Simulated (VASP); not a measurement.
Wanted: the native input for a VASP 6.6.1 run.

* Task: density of states
* Functional: PBE
* Potentials or basis: VASP PAW PBE potentials, release 64 (Mo_sv)
* Cutoff: 520 eV
* k mesh: 16 × 16 × 16
* Occupations: fermi-dirac, width 0.03 eV
* Spin: no spin polarisation
* Dipole correction: no
* k mesh for the DOS: 24 × 24 × 24
* Occupations for the DOS: tetrahedron
* Further INCAR settings: ALGO = Normal; EDIFF = 1e-07

Crystal: Mo.

```
Mo
1.0
    -1.58002    1.58002    1.58002
     1.58002   -1.58002    1.58002
     1.58002    1.58002   -1.58002
Mo
1
Direct
  0.00000 0.00000 0.00000
```

One way to write it, as run:

POSCAR

```
Mo
1.0
   -1.5800170238      1.5800170238      1.5800170238
    1.5800170238     -1.5800170238      1.5800170238
    1.5800170238      1.5800170238     -1.5800170238
Mo
1
Direct
    0.0000000000      0.0000000000      0.0000000000
```

INCAR.step1

```
SYSTEM = Mo
ALGO = Normal
EDIFF = 1E-7
ENCUT = 520
GGA = PE
ISIF = 2
ISMEAR = -1
LASPH = .True.
LCHARG = .True.
LMAXMIX = 4
LREAL = .False.
LWAVE = .False.
NBANDS = 13
NELM = 80
PREC = Accurate
SIGMA = 0.03
```

KPOINTS.step1

```
k-points
0
Gamma
  16 16 16
  0 0 0
```

INCAR.step2

```
SYSTEM = Mo
ALGO = Normal
EDIFF = 1E-7
ENCUT = 520
GGA = PE
ICHARG = 11
ISIF = 2
ISMEAR = -5
LASPH = .True.
LCHARG = .False.
LMAXMIX = 4
LORBIT = 10
LREAL = .False.
LWAVE = .False.
NEDOS = 2001
NELM = 80
PREC = Accurate
SIGMA = 0.03
```

KPOINTS.step2

```
k-points
0
Gamma
  24 24 24
  0 0 0
```

Potentials or basis: VASP PAW PBE potentials, release 64 (Mo_sv).

Command:

```sh
$ cat potpaw_PBE.64/Mo_sv/POTCAR > POTCAR
$ cp INCAR.step1 INCAR
$ cp KPOINTS.step1 KPOINTS
$ mpirun -np 1 vasp_std > vasp.out
$ cp INCAR.step2 INCAR
$ cp KPOINTS.step2 KPOINTS
$ mpirun -np 1 vasp_std > vasp.out
```

It gave:

```
Valence electrons inside the program's atomic spheres : Mo 12.48
```

It took 25 s on 1 thread of Intel(R) Xeon(R) 6975P-C (Granite Rapids) (shared host), peak memory 0.21 GiB.
